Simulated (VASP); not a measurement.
Runs of VASP 6.6.1 on Pb. The structure is that of space group Fm-3m (No. 225), or close to it. The cells are those of the table. 

```csv
task,level,cell,cutoff (eV),gap on the mesh (eV),pressure (GPa),relaxed volume (Å³/atom)
single point,r2SCAN,"a = 3.539 Å, angles 60.0°, 1 atom",550,none,0.0,-
single point,RPBE,"a = 3.617 Å, angles 60.0°, 1 atom",500,none,0.0,-
relaxation of cell and atoms,r2SCAN,"relaxed from a = 3.500 Å, angles 60.0°, 1 atom",550,none,0.0,(a)
relaxation of cell and atoms,RPBE,"relaxed from a = 3.500 Å, angles 60.0°, 1 atom",500,none,0.0,33.48
```

Alike in all rows: potentials or basis VASP PAW PBE potentials, release 64 (Pb_d); no spin polarisation; k mesh 12 × 12 × 12; smearing fermi-dirac 0.05 eV.

Question: Fill in the values left out.

Answer: (a) 31.33.

Caveats: the PAW data sets were made with another functional, which shifts forces and pressure a little; spin-orbit coupling is left out, which moves the levels of the heavy elements.

A k mesh can miss the band edges, and the runs leave out spin-orbit coupling on Pb.

A gap of «none» marks levels without a gap at the run's occupations.

Wall time of the runs: RPBE single point, 9.8 s; RPBE cell relaxation, 19 s; r2SCAN single point, 2.1 min; r2SCAN cell relaxation, 7.5 min. They ran on one MPI rank of Intel Xeon 8481C. Launch command: `mpirun -np 1 vasp_std > vasp.out`. The times give a sense of scale, and aren't a controlled comparison. The hosts were shared with other jobs, which can slow a run.
